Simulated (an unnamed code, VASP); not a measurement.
# GaCuSe2 in VASP and in the unnamed code

Contents of INCAR:

```
SYSTEM = GaCuSe2
  PREC = Accurate
  ENCUT = 520
  EDIFF = 1E-7
  ISMEAR = -1
  SIGMA = 0.02
  LREAL = .False.
  LASPH = .True.
  NELM = 150
  ALGO = Normal
  ISIF = 2
  LWAVE = .False.
  LCHARG = .False.
  ISPIN = 2
  MAGMOM = 0 0 0 0
  LORBIT = 11
  LMAXMIX = 4
  GGA = PE
  NBANDS = 30
```

KPOINTS

```
regular mesh
0
Gamma
  6 6 4
  0 0 0
```

File POSCAR:

```
GaCuSe2
1.0
    3.7295715113      0.0000000000      0.0000000000
    0.0000000000      3.7295715113      0.0000000000
    0.0000000000      0.0000000000      5.2545561345
Cu Se Ga
1 2 1
Direct
    0.0000000000      0.0000000000      0.0000000000
    0.0000000000      0.0000000000      0.5000000000
    0.5000000000      0.5000000000      0.0000000000
    0.5000000000      0.5000000000      0.5000000000
```

Input for the unnamed code:

```yaml
crystal:
  lattice:
    - [3.7295715113, 0.0, 0.0]
    - [0.0, 3.7295715113, 0.0]
    - [0.0, 0.0, 5.2545561345]
  atoms:
    - { symbol: Cu, position: [0.0, 0.0, 0.0] }
    - { symbol: Se, position: [0.0, 0.0, 0.5] }
    - { symbol: Ga, position: [0.5, 0.5, 0.5] }
    - { symbol: Se, position: [0.5, 0.5, 0.0] }
kpoints:
  mp_grid: { grid: [6, 6, 4] }
hamiltonian:
  xc: pbe
scf:
  occupations: { method: fermi_dirac, width: 0.02 }
  n_extra_bands: 5
  max_iter: 80
output:
  forces: true
  stress: true
  eigenvalues: true
magnetization:
  spin_polarized: true
  initial_magnetization: 6.0
```

Alike in both runs: task single point; functional PBE; k mesh 6 × 6 × 4; occupations fermi-dirac, width 0.02 eV; collinear spin.

|  | VASP | unnamed code |
| --- | --- | --- |
| version | VASP 6.6.1 | unnamed code |
| potentials or method | VASP PAW PBE potentials, release 64 (Cu, Se, Ga_d) | plane waves |
| plane-wave cutoff (eV) | 520 | 420 |
| valence electrons in the cell | 36 | 64 |

```tsv
	VASP	unnamed code	unnamed code less VASP
gap on the k mesh at the Fermi level (eV)	none	none	-
pressure (GPa)	2.4	2.2	-0.21
```

A gap of «none» marks a metal or a gap that the smearing closes. With one functional, cell and mesh, what is left measures potentials, basis and numerics. VASP's potentials hold 36 valence electrons a cell and the unnamed code's 64, so a difference there can come from the potentials and not from the codes. The unnamed code's warnings: moment headroom below auto, seeded moment not kept.

How long it took:

- unnamed code: 9.1 s of wall time on 4 threads of an Arm Neoverse N1, started by `dft run input.yaml --threads 4 --pin off --max-ram 3686MiB --backend cpu --events-out ev --progress --plain --runs-dir out`.

Each run was timed once on a shared host, so it is rough. A time includes anything else that the run computed. The unnamed code was a development build.
